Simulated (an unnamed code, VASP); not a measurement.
One calculation of C, two programs

```xyz
2
Lattice="-0.0071 1.7431 1.7431 1.7431 -0.0071 1.7431 1.7431 1.7431 -0.0071" Properties=species:S:1:pos:R:3 pbc="T T T"
C    -0.0003   -0.0003   -0.0003
C     0.8701    0.8701    0.8701
```

Change from the starting cell: strained cell.

Alike in both runs: functional PBEsol; k mesh 9 × 9 × 9; occupations gaussian, width 0.02 eV; no spin polarisation.

The unnamed code relaxed the structure, and its values are those at the end. VASP's run is a single point on that final structure, the one shown.

|  | VASP | unnamed code |
| --- | --- | --- |
| version | VASP 6.6.1 | unnamed code |
| potentials or method | VASP PAW PBE potentials, release 64 (C) | scalar-relativistic, plane waves, PAW |
| plane-wave cutoff (eV) | 600 | 600 |
| valence electrons in the cell | 8 | 8 |

```csv
,VASP,unnamed code,unnamed code less VASP
gap on the k mesh at the Fermi level (eV),4.16,4.16,+0.008
least direct gap on the mesh (eV),5.63,5.63,+0.001
pressure (GPa),26.1,25.5,-0.66
```

VASP's potentials were made for PBE, not for PBEsol, and the unnamed code warns of the same on its side. With one functional, cell and mesh, what is left measures potentials, basis and numerics. The unnamed code's warnings: stress scf threshold loose.

How long it took:

- unnamed code: 0.72 s of wall time on 4 threads of an Intel Xeon 6975P-C (Granite Rapids), started by `dft run input.yaml --threads 4 --pin off --max-ram 10240MiB --backend cpu --events-out ev --progress --plain --runs-dir out`.

Each run was timed once on a shared host, so it is rough. The unnamed code's time covers its whole relaxation, of 4 steps. The unnamed code was a development build.
